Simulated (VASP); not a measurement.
Set up this calculation in VASP 6.6.1, as the native input.

```
Task                   : single point
Functional             : PBE
Dispersion             : D3(BJ)
Potentials or basis    : VASP PAW PBE potentials, release 64 (Cl)
Cutoff                 : 520 eV
k mesh                 : 7 × 7 × 4
Occupations            : fermi-dirac, width 0.05 eV
Spin                   : no spin polarisation
Dipole correction      : no
Further INCAR settings : ALGO = Normal; EDIFF = 1e-06; NBANDS = 22
```

The structure of Cl lies in POSCAR:

```
Cl
1.0
    3.1450000000     -2.2500000000      0.0000000000
    3.1450000000      2.2500000000      0.0000000000
    0.0000000000      0.0000000000      8.2100000000
Cl
4
Direct
    0.3700000000      0.6300000000      0.4000000000
    0.1300000000      0.8700000000      0.9000000000
    0.6300000000      0.3700000000      0.6000000000
    0.8700000000      0.1300000000      0.1000000000
```

These files were run (other wordings do the same):

INCAR

```
PREC = Accurate
ENCUT = 520
EDIFF = 1E-6
ISMEAR = -1
SIGMA = 0.05
LREAL = F
LASPH = T
NELM = 100
ALGO = Normal
ISIF = 2
LWAVE = F
LCHARG = F
GGA = PE
IVDW = 12
NBANDS = 22
```

KPOINTS

```
Automatic mesh
0
Gamma
  7 7 4
```

Potentials or basis: VASP PAW PBE potentials, release 64 (Cl).

Command:

```console
$ cat potpaw_PBE.64/Cl/POTCAR > POTCAR
$ mpirun -np 1 vasp_std > vasp.out
```

It gave:

```
Pressure                   : -0.7 GPa
Largest force              : 0.159 eV/Å
Band gap on the k mesh     : 2.54 eV (least direct gap 2.59 eV)
Dispersion energy per atom : -0.151 eV
```

Caveat: three body term missing.

It took 34 s on 1 thread of AMD EPYC 9R45 96-Core Processor (Zen 5), with other jobs on the host, peak memory 0.24 GiB.
